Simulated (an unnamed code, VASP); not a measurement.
**Ga2Cu in VASP and in the unnamed code**

```xyz
3
Lattice="2.7918 0.0000 0.0000 0.0000 2.7918 0.0000 0.0000 0.0000 5.7601" Properties=species:S:1:pos:R:3 pbc="T T T"
Ga    1.3959    1.3959    1.6992
Ga    1.3959    1.3959    4.0609
Cu    0.0000    0.0000    0.0000
```

Change from the starting cell: volume scaled by 0.96, crystal datasets.

Alike in both runs: task electric field gradients; functional PBEsol; k mesh 14 × 14 × 7; occupations fermi-dirac, width 0.08 eV; no spin polarisation.

|  | VASP | unnamed code |
| --- | --- | --- |
| version | VASP 6.6.1 | unnamed code |
| potentials or method | VASP PAW PBE potentials, release 64 (Ga_d, Cu), cutoff 520 eV | all-electron PAW with datasets made for the crystal, scalar-relativistic |

|  | VASP | unnamed code | unnamed code less VASP |
| --- | --- | --- | --- |
| pressure (GPa) | 0.2 | 0.0 | -0.26 |
| traceless stress, the component that is largest in VASP (GPa) | 3.09 | 2.95 | -0.141 |
| rms of the force components (eV/Å) | 0.501 | 0.510 | +0.0090 |
| size of Vzz on the site where it differs most (V/Å²) | 3.2 | 5.1 | +1.85 |

VASP's potentials were made for PBE, not for PBEsol. Atom by atom the forces differ by 0.009 eV/Å (rms over components). The unnamed code ran all-electron here, and VASP with PAW potentials.

How long it took:

|  | VASP | unnamed code |
| --- | --- | --- |
| wall time | not given | 30 s |
| run on | 1 core | 1 thread |
| processor | AMD EPYC 9R45 (Zen 5) | AMD EPYC 7R43 (Zen 3) |
| launch command | `mpirun -np 1 vasp_std > vasp.out` | `dft run input.yaml --threads 1 --pin off --max-ram 4096MiB --backend cpu --events-out ev --progress --plain --runs-dir out` |

Each run was timed once on a host shared with other jobs, which can slow it. A run may also have computed things that aren't shown. The unnamed code was a development build.
